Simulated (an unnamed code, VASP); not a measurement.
# Two plane-wave programs on SiC

Contents of INCAR:

```
PREC     = Accurate       # precision mode
ENCUT    = 520            # plane-wave cutoff, eV
EDIFF    = 1E-8           # SCF threshold, eV
ISMEAR   = -1             # smearing method
SIGMA    = 0.02           # smearing width, eV
LREAL    = Auto         
LASPH    = T              # aspherical terms in the spheres
NELM     = 60             # most SCF steps
ALGO     = Normal         # electronic algorithm
ISIF     = 2              # what is computed and relaxed
LWAVE    = F              # write WAVECAR
LCHARG   = F              # write CHGCAR
GGA      = PE             # functional
LEFG     = T            
NBANDS   = 46             # bands
```

KPOINTS

```
Automatic mesh
0
Gamma
  10 10 2
```

File POSCAR:

```
SiC
1.0
    3.0790000000      0.0000000000      0.0000000000
   -1.5395000000      2.6664922183      0.0000000000
    0.0000000000      0.0000000000     20.1460000000
Si C
8 8
Direct
    0.3333333333      0.6666666667      0.2500000000
    0.6666666667      0.3333333333      0.7500000000
    0.3333333333      0.6666666667      0.6250000000
    0.6666666667      0.3333333333      0.1250000000
    0.0000000000      0.0000000000      0.0000000000
    0.0000000000      0.0000000000      0.5000000000
    0.3333333333      0.6666666667      0.8750000000
    0.6666666667      0.3333333333      0.3750000000
    0.3333333333      0.6666666667      0.9690000000
    0.6666666667      0.3333333333      0.4690000000
    0.0000000000      0.0000000000      0.0940000000
    0.0000000000      0.0000000000      0.5940000000
    0.3333333333      0.6666666667      0.3440000000
    0.6666666667      0.3333333333      0.8440000000
    0.3333333333      0.6666666667      0.7190000000
    0.6666666667      0.3333333333      0.2190000000
```

Input for the unnamed code:

```yaml
crystal:
  lattice:
    - [3.079, 0.0, 0.0]
    - [-1.5395, 2.6664922183, 0.0]
    - [0.0, 0.0, 20.146]
  atoms:
    - { symbol: Si, position: [0.3333333333, 0.6666666667, 0.25] }
    - { symbol: Si, position: [0.6666666667, 0.3333333333, 0.75] }
    - { symbol: Si, position: [0.3333333333, 0.6666666667, 0.625] }
    - { symbol: Si, position: [0.6666666667, 0.3333333333, 0.125] }
    - { symbol: Si, position: [0.0, 0.0, 0.0] }
    - { symbol: Si, position: [0.0, 0.0, 0.5] }
    - { symbol: Si, position: [0.3333333333, 0.6666666667, 0.875] }
    - { symbol: Si, position: [0.6666666667, 0.3333333333, 0.375] }
    - { symbol: C, position: [0.3333333333, 0.6666666667, 0.969] }
    - { symbol: C, position: [0.6666666667, 0.3333333333, 0.469] }
    - { symbol: C, position: [0.0, 0.0, 0.094] }
    - { symbol: C, position: [0.0, 0.0, 0.594] }
    - { symbol: C, position: [0.3333333333, 0.6666666667, 0.344] }
    - { symbol: C, position: [0.6666666667, 0.3333333333, 0.844] }
    - { symbol: C, position: [0.3333333333, 0.6666666667, 0.719] }
    - { symbol: C, position: [0.6666666667, 0.3333333333, 0.219] }
kpoints:
  mp_grid: { grid: [10, 10, 2] }
scf:
  occupations: { method: fermi_dirac, width: 0.02 }
hamiltonian:
  xc: pbe
  pseudopotentials: { kind: paw, frozen_core: stored }
output:
  forces: true
  stress: true
  populations: true
  efg: {}
  write_density: true
  write_potential: true
  elf: true
  volumetric_format: npy
```

Alike in both runs: task electric field gradients; functional PBE; k mesh 10 × 10 × 2; occupations fermi-dirac, width 0.02 eV; no spin polarisation.

```csv
,VASP,unnamed code
version,VASP 6.6.1,unnamed code
potentials or method,"VASP PAW PBE potentials, release 64 (Si, C)","plane-wave PAW, scalar-relativistic"
plane-wave cutoff (eV),520,420
valence electrons in the cell,64,64
```

|  | VASP | unnamed code | unnamed code less VASP |
| --- | --- | --- | --- |
| gap on the k mesh at the Fermi level (eV) | 1.78 | 1.78 | +0.002 |
| pressure (GPa) | 3.4 | 3.4 | +0.05 |
| traceless stress, the component that is largest in VASP (GPa) | -0.50 | -0.47 | +0.027 |
| rms of the force components (eV/Å) | 0.049 | 0.051 | +0.0017 |
| size of Vzz on the site where it differs most (V/Å²) | 3.5 | 3.2 | -0.27 |

Atom by atom the forces differ by 0.003 eV/Å (rms over components).

How long it took:

- unnamed code: 14 s of wall time on 1 thread of an AMD EPYC 9R14 (Zen 4), started by `dft run input.yaml --threads 1 --pin off --max-ram 3072MiB --backend cpu --events-out ev --progress --plain --runs-dir out`.

Each run was timed once on a host shared with other jobs, which can slow it. A run may also have computed things that aren't shown. The unnamed code was a development build. These times show the scale of the cost.
